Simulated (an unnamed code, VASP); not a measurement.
# One calculation of Al2O3, two programs

The input INCAR:

```
PREC = Accurate ; ENCUT = 600
EDIFF = 1E-6 ; ISMEAR = -1
SIGMA = 0.05 ; LREAL = False
LASPH = True ; NELM = 100
ALGO = Normal ; ISIF = 3
LWAVE = False ; LCHARG = False
GGA = CA ; IBRION = 2
NSW = 60 ; EDIFFG = -0.01
```

The input KPOINTS:

```
regular mesh
0
Gamma
  11 11 3
```

Contents of POSCAR:

```
Al2O3
1.0
    2.8843249483      0.0000000000      0.0000000000
   -1.4421624742      2.4978986780      0.0000000000
    0.0000000000      0.0000000000      9.3367544600
Al O
2 3
Direct
    0.0000000000      0.0000000000      0.8500076700
    0.0000000000      0.0000000000      0.1499923300
    0.3333333333      0.6666666667      0.7776830800
    0.6666666667      0.3333333333      0.0000000000
    0.3333333333      0.6666666667      0.2223169200
```

input.yaml

```yaml
crystal:
  lattice:
    - [2.8843249483, 0.0, 0.0]
    - [-1.4421624742, 2.497898678, 0.0]
    - [0.0, 0.0, 9.33675446]
  atoms:
    - { symbol: Al, position: [0.0, 0.0, 0.85000767] }
    - { symbol: Al, position: [0.0, 0.0, 0.14999233] }
    - { symbol: O, position: [0.3333333333, 0.6666666667, 0.77768308] }
    - { symbol: O, position: [0.6666666667, 0.3333333333, 0.0] }
    - { symbol: O, position: [0.3333333333, 0.6666666667, 0.22231692] }
hamiltonian:
  xc: lda
  pseudopotentials: { kind: paw }
kpoints:
  mp_grid: { grid: [11, 11, 3] }
scf:
  occupations: { method: fermi_dirac, width: 0.05 }
output:
  forces: true
  stress: true
  eigenvalues: true
  write_density: true
  write_potential: true
  elf: true
  volumetric_format: npy
relax:
  f_tol: 0.01
  max_steps: 40
  cell: { stress_tol: 0.05 }
```

Alike in both runs: task relaxation of cell and atoms; functional LDA; k mesh 11 × 11 × 3; occupations fermi-dirac, width 0.05 eV; no spin polarisation.

|  | VASP | unnamed code |
| --- | --- | --- |
| version | VASP 6.6.1 | unnamed code |
| potentials or method | VASP PAW LDA potentials, release 64 (Al, O) | unnamed-code PAW |
| plane-wave cutoff (eV) | 600 | 420 |
| valence electrons in the cell | 24 | 24 |

The unnamed code gave:

* gap on the k mesh at the Fermi level, each at its own relaxed structure (eV): 5.18
* relaxed volume (Å³/atom): 13.04
* relaxed cell length with the largest relative difference (Å): 9.345

**Question.** Which values does VASP return?

**Answer.** gap on the k mesh at the Fermi level, each at its own relaxed structure (eV): 4.75; relaxed volume (Å³/atom): 10.21; relaxed cell length with the largest relative difference (Å): 7.292.

LDA's correlation is that of Perdew and Zunger in VASP and of Perdew and Wang (1992) in the unnamed code. One of these differences is far larger than is usual between the two programs; its cause wasn't traced.

Noted on VASP's run: the volume moved by over 15 %. Noted on the unnamed code's run: odd divisions of the mesh miss points on the zone boundary, where band edges often lie, so the gap on the mesh can be too wide; the plane-wave basis is chosen anew once the cell has moved, so the energies of steps on either side of that aren't comparable.

Time and hardware:

|  | VASP | unnamed code |
| --- | --- | --- |
| wall time | not given | 21 s |
| run on | 1 core | 2 threads |
| processor | Intel Xeon Platinum 8559C (Emerald Rapids) | Arm Neoverse V2 |
| launch command | `mpirun -np 1 vasp_std > vasp.out` | `dft run input.yaml --threads 2 --pin off --max-ram 5632MiB --backend cpu --events-out ev --progress --plain --runs-dir out` |

Each time is that of a single run on a host shared with other jobs, which can slow it. The unnamed code's time covers its whole relaxation, of 9 steps. The unnamed code was a development build. These times show the scale of the cost.
